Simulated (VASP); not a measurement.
The system is BaZrO3.

```
Ba Zr O
1.0
     4.20535    0.00000    0.00000
     0.00000    4.20535    0.00000
     0.00000    0.00000    4.15615
Ba Zr O
1 1 3
Direct
  0.00000 0.00000 0.00000
  0.50000 0.50000 0.50000
  0.00000 0.50000 0.50000
  0.50000 0.00000 0.50000
  0.50000 0.50000 0.00000
```

This cell differs from its parent crystal: uniaxial z strain -1.2%.

Base run:

```yaml
Program: VASP 6.6.1
Functional: PBE
Potentials_or_basis: VASP PAW PBE potentials, release 64 (Ba_sv, Zr_sv, O)
Cutoff: 520 eV
k_mesh: 6 × 6 × 6
Occupations: fermi-dirac, width 0.02 eV
Spin: no spin polarisation
```

Its results: band gap on the k mesh 3.15 eV (least direct gap 3.36 eV); pressure 5.4 GPa.

Problem. The run is repeated on the same cell with these changes: functional from PBE to r2SCAN; occupations from fermi-dirac, width 0.02 eV to gaussian, width 0.01 eV. What comes out?

Solution. Band gap on the k mesh 3.67 eV (least direct gap 3.90 eV); pressure 3.1 GPa.

Caveats: the cell stands under pressure; spin-orbit coupling is left out, which moves the levels of the heavy elements; the PAW data sets were made with another functional, which shifts forces and pressure a little (at least some runs).

A k mesh can miss the band edges.

Wall time of the runs with 5 atoms in the input: PBE single point, 36 s; r2SCAN single point, 1.9 min. They ran on one MPI rank of Intel Xeon Platinum 8488C (Sapphire Rapids). Launch command: `mpirun -np 1 vasp_std > vasp.out`. This isn't a like-for-like benchmark. The hosts were shared, so the times are rough.
